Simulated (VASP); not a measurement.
# Sc4S3 (P-42m) in VASP: single point with PBE

Aim: the single point of Sc4S3 with PBE.

All numbers are computed with VASP 6.6.1; they aren't measurements. Logs are shortened: lines on timing, memory, paths and dates and some standing lists are left out, and cuts for length are marked.

## (1) The cell of the first run

It takes space group P-42m (No. 111, tetragonal). The conventional cell has a = 5.271 Å, b = 5.271 Å, c = 6.408 Å, α = 90.00°, β = 90.00°, γ = 90.00°. Within 3.2 Å of Sc (site symmetry m) lie 3 S at 2.40 to 2.63 Å. Within 3.5 Å of S (site symmetry -42m) lie 4 Sc at 2.63 Å and 2 S at 3.20 Å. S (site symmetry -42m) has 4 Sc at 2.40 Å and 2 S at 3.20 Å within 3.3 Å. S (site symmetry -42m) has 4 Sc at 2.53 Å within 3.3 Å.

The cell was generated, and may not be a known phase.

## (2) Single point, PBE

Input file INCAR:

```
SYSTEM = Sc4S3
ALGO = Normal ; EDIFF = 1E-6
ENCUT = 500 ; GGA = PE
GGA_COMPAT = .FALSE. ; ISIF = 2
ISMEAR = 0 ; LASPH = .TRUE.
LCHARG = .FALSE. ; LREAL = .FALSE.
LWAVE = .FALSE. ; NBANDS = 40
NELM = 120 ; PREC = Accurate
SIGMA = 0.2
```

Input file KPOINTS:

```
k-points
0
G
  3 3 3
  0 0 0
```

Input file POSCAR:

```
Sc4S3
1.0
    5.2712633565      0.0000000000      0.0000000000
    0.0000000000      5.2712633565      0.0000000000
    0.0000000000      0.0000000000      6.4081526058
Sc S
4 3
Direct
    0.2590878739      0.2590878739      0.2778523192
    0.7409121261      0.7409121261      0.2778523192
    0.7409121261      0.2590878739      0.7221476808
    0.2590878739      0.7409121261      0.7221476808
    0.0000000000      0.0000000000      0.0000000000
    0.0000000000      0.0000000000      0.5000000000
    0.5000000000      0.5000000000      0.0000000000
```

Potentials or basis: VASP PAW PBE potentials, release 64 (Sc_sv, S).

Started as:

```console
$ cat potpaw_PBE.64/Sc_sv/POTCAR potpaw_PBE.64/S/POTCAR > POTCAR
$ mpirun -np 1 vasp_std > vasp.out
```

OUTCAR:

```text
SYSTEM = Sc4S3
   EDIFF = 1E-6
   ENCUT = 500
   GGA = PE
   ISIF = 2
   ISMEAR = 0
   LASPH = .TRUE.
   LREAL = .FALSE.
   NELM = 120
   PREC = Accurate

 ion  position               nearest neighbor table
   1  0.259  0.259  0.278-   6 2.40   7 2.53   5 2.63
   2  0.741  0.741  0.278-   6 2.40   7 2.53   5 2.63
   3  0.741  0.259  0.722-   6 2.40   7 2.53   5 2.63
   4  0.259  0.741  0.722-   6 2.40   7 2.53   5 2.63
   5  0.000  0.000  0.000-   1 2.63   2 2.63   3 2.63   4 2.63
   6  0.000  0.000  0.500-   1 2.40   2 2.40   3 2.40   4 2.40
   7  0.500  0.500  0.000-   1 2.53   2 2.53   3 2.53   4 2.53

  LATTYP: Found a simple tetragonal cell.
 ALAT       =     5.2712633565
 C/A-ratio  =     1.2156768069

  Lattice vectors:

 A1 = (   5.2712633565,   0.0000000000,   0.0000000000)
 A2 = (   0.0000000000,   5.2712633565,   0.0000000000)
 A3 = (   0.0000000000,   0.0000000000,   6.4081526058)

Analysis of symmetry for initial positions (statically):
=====================================================================
 Subroutine PRICEL returns:
 Original cell was already a primitive cell.

 Routine SETGRP: Setting up the symmetry group for a
 simple tetragonal supercell.

 Subroutine GETGRP returns: Found  8 space group operations
 (whereof  8 operations were pure point group operations)
 out of a pool of 16 trial point group operations.

The static configuration has the point symmetry D_2d.

Analysis of symmetry for dynamics (positions and initial velocities):
=====================================================================
 Subroutine PRICEL returns:
 Original cell was already a primitive cell.

 Routine SETGRP: Setting up the symmetry group for a
 simple tetragonal supercell.

 Subroutine GETGRP returns: Found  8 space group operations
 (whereof  8 operations were pure point group operations)
 out of a pool of 16 trial point group operations.

The dynamic configuration has the point symmetry D_2d.

 Subroutine INISYM returns: Found  8 space group operations
 (whereof  8 operations are pure point group operations),
 and found     1 'primitive' translations

----------------------------------------------------------------------------------------

                                     Primitive cell

  volume of cell :     178.0583
[... 81 lines left out ...]
   LREAL  =      F    real-space projection
   EDIFFG = 0.1E-04   stopping-criterion for IOM
   NSW    =      0    number of steps for IOM
   IBRION =     -1    ionic relax: 0-MD 1-quasi-New 2-CG
   NFREE  =      0    steps in history (QN), initial steepest desc. (CG)
   ISIF   =      2    stress and relaxation
   ISYM   =      2    0-nonsym 1-usesym 2-fastsym
   POTIM  = 0.5000    time-step for ionic-motion
   TEBEG  =    0.0;   TEEND  =   0.0 temperature during run
   PSTRESS=    0.0 pullay stress
   NELECT =      62.0000    total number of electrons
   NUPDOWN=      -1.0000    fix difference up-down
   EMIN   =  10.00;   EMAX   =-10.00  energy-range for DOS
   EFERMI =   0.00;   METHOD = LEGACY
   ISMEAR =     0;   SIGMA  =   0.20  broadening in eV -4-tet -1-fermi 0-gaus
   EFERMI_NEDOS =   21; number of points for ismear=-14 and -15
   IALGO  =     38    algorithm
   IMIX   =      4    mixing-type and parameters
     AMIX     =   0.40;   BMIX     =  1.00
     AMIX_MAG =   1.60;   BMIX_MAG =  1.00
  volume/ion in A,a.u.               =      25.44       171.66
  Fermi-wavevector in a.u.,A,eV,Ry     =   1.151732  2.176457 18.047935  1.326486
  Thomas-Fermi vector in A             =   2.288387
   LORBIT       =      0    0 simple, 1 ext, 2 COOP (PROOUT), +10 PAW based schemes
   GGA     = PE    functional components
   LHFCALC =     F    Hartree Fock is set to
   AEXX    =    0.0000 exact exchange contribution
   IVDW    =     0    specifies the selected vdW correction
   LEPSILON=     F    determine dielectric tensor
   LRPA    =     F    only Hartree local field effects (RPA)
 non-spin polarized calculation
 Gauss-broadening in eV      SIGMA  =   0.20
  energy-cutoff  :      500.00
  volume of cell :      178.06
 maximum number of plane-waves:      4555
 NGX is ok and might be reduce to    40

 number of electron      62.0000006 magnetization

 Free energy of the ion-electron system (eV)
  ---------------------------------------------------
  ext. energy  EPLUGINS =         0.00000000
  ---------------------------------------------------
  free energy    TOTEN  =       -44.33786843 eV

  energy without entropy =      -44.23655664  energy(sigma->0) =      -44.28721254

 E-fermi :   3.9905     XC(G=0):  -9.1000

 val. band max:        3.8325411259   @ k =   0.3333   0.0000   0.3333
 cond. band min:       4.0156495679   @ k =   0.3333   0.0000   0.0000
 fundamental gap:      0.1831084420
 Fermi energy:         3.9905082559

 k-point     1 :       0.0000    0.0000    0.0000
  band No.  band energies     occupation
      1     -46.3479      2.00000
      2     -46.3426      2.00000
      3     -46.3374      2.00000
      4     -46.3374      2.00000
      5     -25.0565      2.00000
      6     -25.0245      2.00000
[... 247 lines left out ...]
     39       5.4116      0.00000
     40       5.4789      0.00000

------------------------ aborting loop because EDIFF is reached ----------------------------------------

  FORCE on cell =-STRESS in cart. coord.  units (eV):
  Direction    XX          YY          ZZ          XY          YZ          ZX
  --------------------------------------------------------------------------------------
  -------------------------------------------------------------------------------------
  Total        0.2254966      0.2254966      0.4887446      0.0000000     -0.0000000      0.0000000
  in kB        2.0290288      2.0290288      4.3977471      0.0000000     -0.0000000      0.0000000
  external PRESSURE =       2.8186016 kB  Pullay stress =       0.0000000 kB

 VOLUME and BASIS-vectors are now :
 -----------------------------------------------------------------------------
  energy-cutoff  :      500.00
  volume of cell :      178.06
      direct lattice vectors                 reciprocal lattice vectors
     5.271263357  0.000000000  0.000000000     0.189707843  0.000000000  0.000000000
     0.000000000  5.271263357  0.000000000     0.000000000  0.189707843  0.000000000
     0.000000000  0.000000000  6.408152606     0.000000000  0.000000000  0.156051215

 POSITION                                       TOTAL-FORCE (eV/Angst)
 -----------------------------------------------------------------------------------
      1.36572      1.36572      1.78052         0.029075      0.029075     -0.036043
      3.90554      3.90554      1.78052        -0.029075     -0.029075     -0.036043
      3.90554      1.36572      4.62763        -0.029075      0.029075      0.036043
      1.36572      3.90554      4.62763         0.029075     -0.029075      0.036043
      0.00000      0.00000      0.00000         0.000000     -0.000000      0.000000
      0.00000      0.00000      3.20408         0.000000     -0.000000      0.000000
      2.63563      2.63563      0.00000         0.000000      0.000000      0.000000
 -----------------------------------------------------------------------------------
    total drift:                                0.000000      0.000000      0.000000

  FREE ENERGIE OF THE ION-ELECTRON SYSTEM (eV)
  ---------------------------------------------------
  free  energy   TOTEN  =       -44.3378684338 eV

  energy  without entropy=      -44.2365566430  energy(sigma->0) =      -44.28721254
```

OSZICAR:

```text
N       E                     dE             d eps       ncg     rms          rms(c)
DAV:   1     0.108786664166E+04    0.10879E+04   -0.25894E+04   480   0.145E+03
DAV:   2     0.871513595758E+02   -0.10007E+04   -0.98360E+03   656   0.641E+02
DAV:   3    -0.425059118916E+02   -0.12966E+03   -0.12508E+03   816   0.258E+02
DAV:   4    -0.508140242323E+02   -0.83081E+01   -0.81471E+01   768   0.641E+01
DAV:   5    -0.510612145667E+02   -0.24719E+00   -0.24427E+00   808   0.147E+01    0.166E+01
DAV:   6    -0.444332734131E+02    0.66279E+01   -0.25923E+01   736   0.324E+01    0.854E+00
DAV:   7    -0.443537944638E+02    0.79479E-01   -0.16373E+00   824   0.841E+00    0.428E+00
DAV:   8    -0.443456947917E+02    0.80997E-02   -0.30149E-01   744   0.435E+00    0.958E-01
DAV:   9    -0.443383458590E+02    0.73489E-02   -0.14623E-01   752   0.259E+00    0.450E-01
DAV:  10    -0.443375673833E+02    0.77848E-03   -0.21806E-02   720   0.112E+00    0.233E-01
DAV:  11    -0.443378548010E+02   -0.28742E-03   -0.19089E-03   776   0.358E-01    0.700E-02
DAV:  12    -0.443378626465E+02   -0.78455E-05   -0.14815E-04   816   0.889E-02    0.422E-02
DAV:  13    -0.443378719728E+02   -0.93264E-05   -0.76574E-05   720   0.486E-02    0.159E-02
DAV:  14    -0.443378678292E+02    0.41436E-05   -0.33146E-05   720   0.393E-02    0.554E-03
DAV:  15    -0.443378684338E+02   -0.60453E-06   -0.13636E-06   416   0.978E-03
   1 F= -.44337868E+02 E0= -.44287213E+02  d E =-.101312E+00
```

stdout:

```text
POSCAR found type information on POSCAR ScS
 POSCAR found :  2 types and       7 ions
 scaLAPACK will be used
 LDA part: xc-table for (Slater+PW92), standard interpolation
 POSCAR, INCAR and KPOINTS ok, starting setup
 FFT: planning ... GRIDC
 FFT: planning ... GRID_SOFT
 FFT: planning ... GRID
 WAVECAR not read
 entering main loop
```

Run time: 94 s. Hardware: 1 thread of Intel Xeon (Emerald Rapids), shared host; peak memory 0.26 GiB.

What came out:

```yaml
Free_energy: -44.3379 eV
Pressure: 0.3 GPa
Largest_force: 0.055 eV/Å
Band_gap_on_the_k_mesh: zero (bands 31 and 32 overlap by 0.52 eV)
```

Forces on the atoms (eV/Å):
```
Sc   0.029  0.029 -0.036
Sc  -0.029 -0.029 -0.036
Sc  -0.029  0.029  0.036
Sc   0.029 -0.029  0.036
S    0.000  0.000  0.000
S    0.000  0.000  0.000
S    0.000  0.000  0.000
```

Caveat: the k points lie up to 0.40 Å⁻¹ apart, too coarse for converged energies and pressures of a metal.

The gap in the log of VASP goes by the Fermi energy; the results here count the filled bands.